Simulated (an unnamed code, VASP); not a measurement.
# Sn in VASP and in the unnamed code

File INCAR:

```
SYSTEM = Sn
PREC = Accurate
ENCUT = 520
EDIFF = 1E-7
ISMEAR = 0
SIGMA = 0.15
LREAL = .FALSE.
LASPH = .TRUE.
NELM = 80
ALGO = Fast
ISIF = 2
LWAVE = .FALSE.
LCHARG = .TRUE.
GGA = PS
LELF = .TRUE.
LVHAR = .TRUE.
NBANDS = 21
```

Contents of KPOINTS:

```
regular mesh
0
G
  16 16 16
  0 0 0
```

Contents of POSCAR:

```
Sn
1.0
   -2.9842425621      2.9842425621      1.5993019889
    2.9842425621     -2.9842425621      1.5993019889
    2.9842425621      2.9842425621     -1.5993019889
Sn
2
Direct
    0.7500000000      0.2500000000      0.5000000000
    0.0000000000      0.0000000000      0.0000000000
```

Input for the unnamed code:

```yaml
crystal:
  lattice:
    - [-2.9842425621, 2.9842425621, 1.5993019889]
    - [2.9842425621, -2.9842425621, 1.5993019889]
    - [2.9842425621, 2.9842425621, -1.5993019889]
  atoms:
    - { symbol: Sn, position: [0.75, 0.25, 0.5] }
    - { symbol: Sn, position: [0.0, 0.0, 0.0] }
basis:
  ecutwfc: 420
kpoints:
  mp_grid: { grid: [16, 16, 16] }
hamiltonian:
  xc: pbesol
scf:
  occupations: { method: gaussian, width: 0.15 }
output:
  forces: true
  stress: true
  eigenvalues: true
```

Change from the starting cell: strain +0.0150 x Voigt [1, 1, 0, 0, 0, 0].

Alike in both runs: task single point; functional PBEsol; k mesh 16 × 16 × 16; occupations gaussian, width 0.15 eV; no spin polarisation.

|  | VASP | unnamed code |
| --- | --- | --- |
| version | VASP 6.6.1 | unnamed code |
| potentials or method | VASP PAW PBE potentials, release 64 (Sn_d) | scalar-relativistic, plane waves, PAW |
| plane-wave cutoff (eV) | 520 | 420 |
| valence electrons in the cell | 28 | 28 |

|  | VASP | unnamed code | unnamed code less VASP |
| --- | --- | --- | --- |
| gap on the k mesh at the Fermi level (eV) | none | none | - |
| pressure (GPa) | -2.9 | -2.8 | +0.06 |
| traceless stress, the component that is largest in VASP (GPa) | 0.31 | 0.31 | +0.002 |

VASP's potentials were made for PBE, not for PBEsol. A gap of «none» marks a metal or a gap that the smearing closes.

Time and hardware:

|  | VASP | unnamed code |
| --- | --- | --- |
| wall time | not given | 14 s |
| run on | 1 core | 1 thread |
| processor | Intel Xeon 6975P-C (Granite Rapids) | Intel Xeon Platinum 8488C (Sapphire Rapids) |
| launch command | `mpirun -np 1 vasp_std > vasp.out` | `dft run input.yaml --threads 1 --pin off --max-ram 2560MiB --backend cpu --events-out ev --progress --plain --runs-dir out` |

Each run was timed once on a host shared with other jobs, which can slow it. A time includes anything else that the run computed. The unnamed code was a development build.
